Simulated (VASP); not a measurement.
**Li7CaNb8O24 (a cell with a defect): single point with PBE0**

The system is Li7CaNb8O24 (a cell with a defect).

```
Li Nb O Ca
1.0
     2.59495    1.49820    4.67222
    -5.18990    2.99639    9.34445
     0.00000   -5.99278    9.34445
Li Nb O Ca
7 8 24 1
Direct
  0.72379 0.35679 0.36658
  0.20811 0.11777 0.11401
  0.74017 0.35804 0.85358
  0.21287 0.11891 0.60697
  0.71482 0.85736 0.36869
  0.20332 0.61158 0.11822
  0.72089 0.84888 0.86467
  0.02481 0.50163 0.49802
  0.50990 0.24515 0.25499
  0.98417 0.49857 0.01807
  0.51368 0.23872 0.76549
  0.97675 0.01201 0.50655
  0.50556 0.75973 0.24731
  0.99748 0.00249 0.00601
  0.48142 0.74797 0.76183
  0.28968 0.32220 0.43696
  0.62115 0.44975 0.13698
  0.88725 0.14776 0.31252
  0.39254 0.06894 0.38823
  0.78631 0.19316 0.06746
  0.14067 0.38138 0.19416
  0.26734 0.32333 0.93837
  0.68515 0.42871 0.63979
  0.89607 0.14071 0.81624
  0.40188 0.05994 0.88627
  0.79098 0.19031 0.57058
  0.16720 0.38863 0.68826
  0.27572 0.84164 0.42121
  0.63226 0.95099 0.12964
  0.88661 0.64138 0.32218
  0.40086 0.57130 0.38938
  0.79337 0.68955 0.07056
  0.14422 0.87948 0.18933
  0.24743 0.82683 0.93632
  0.63358 0.94612 0.62884
  0.83705 0.64665 0.83680
  0.38338 0.56512 0.87771
  0.78049 0.69073 0.57193
  0.13113 0.87421 0.68958
  0.23546 0.61832 0.62244
```

| Property | Result |
| --- | --- |
| Program | VASP 6.6.1 |
| Task | single point |
| Functional | PBE0 |
| Potentials or basis | VASP PAW PBE potentials, release 64 (Li_sv, Nb_sv, O, Ca_sv) |
| Cutoff | 520 eV |
| k mesh | 1 × 1 × 1, shifted |
| Occupations | fermi-dirac, width 0.01 eV |
| Spin | no spin polarisation |
| Dipole correction | no |
| Grid for exact exchange (PRECFOCK) | Fast |
| Charge | -1 |
| Further INCAR settings | LREAL = Auto; ALGO = Normal; EDIFF = 1e-06; NBANDS = 166; NELECT = 280.0 |
| Share of exact exchange | 0.25 |

| Quantity | Value |
| --- | --- |
| Largest force | 0.474 eV/Å |

Forces in eV/Å, atoms in the order of the input:
```
Li   0.006  0.007  0.001
Li   0.004 -0.009  0.010
Li  -0.007  0.006 -0.009
Li  -0.013 -0.005  0.001
Li  -0.010 -0.002  0.000
Li   0.008 -0.001  0.000
Li   0.014  0.001 -0.010
Nb   0.034 -0.103 -0.212
Nb  -0.006 -0.072 -0.156
Nb  -0.103 -0.116 -0.128
Nb   0.066 -0.105 -0.046
Nb   0.008 -0.072 -0.108
Nb  -0.088  0.043 -0.114
Nb   0.014 -0.063 -0.162
Nb  -0.022 -0.245 -0.018
O   -0.293  0.139  0.065
O    0.343  0.188  0.163
O   -0.084 -0.319 -0.038
O   -0.302  0.318  0.180
O    0.024 -0.361  0.023
O    0.232  0.190  0.030
O   -0.104  0.200 -0.053
O    0.211  0.296  0.144
O   -0.099 -0.344 -0.053
O   -0.319  0.221  0.153
O    0.113 -0.282 -0.110
O    0.196  0.164 -0.012
O   -0.156  0.110 -0.036
O    0.315  0.138  0.077
O    0.066 -0.344  0.095
O   -0.296  0.113  0.003
O    0.019 -0.338 -0.014
O    0.232  0.205  0.074
O   -0.164  0.217  0.009
O    0.275  0.237  0.196
O   -0.052 -0.169 -0.064
O   -0.333  0.211  0.165
O    0.092 -0.247 -0.068
O    0.180  0.203  0.025
Ca   0.002 -0.010 -0.002
```

Levels at points of the mesh, in eV from the Fermi level:
```tsv
k point	band 137	band 138	band 139	band 140	band 141	band 142	band 143	band 144
(0.25, 0.25, 0.25)	-4.87	-4.82	-4.77	-0.38	1.17	1.24	1.27	1.30
```

Wall time 46 min on 1 thread of Intel(R) Xeon(R) Platinum 8259CL CPU @ 2.50GHz (Skylake/Cascade Lake), on a shared host, peak memory 0.85 GiB.

Caveat: the k points lie up to 1.14 Å⁻¹ apart, too coarse for converged energies, forces and pressures; the cell carries a net charge on a neutralising background, which shifts energy and pressure; the cell is charged against a uniform background, so pressure and absolute levels hang on convention; the PAW data sets were made with another functional, which shifts forces and pressure a little.
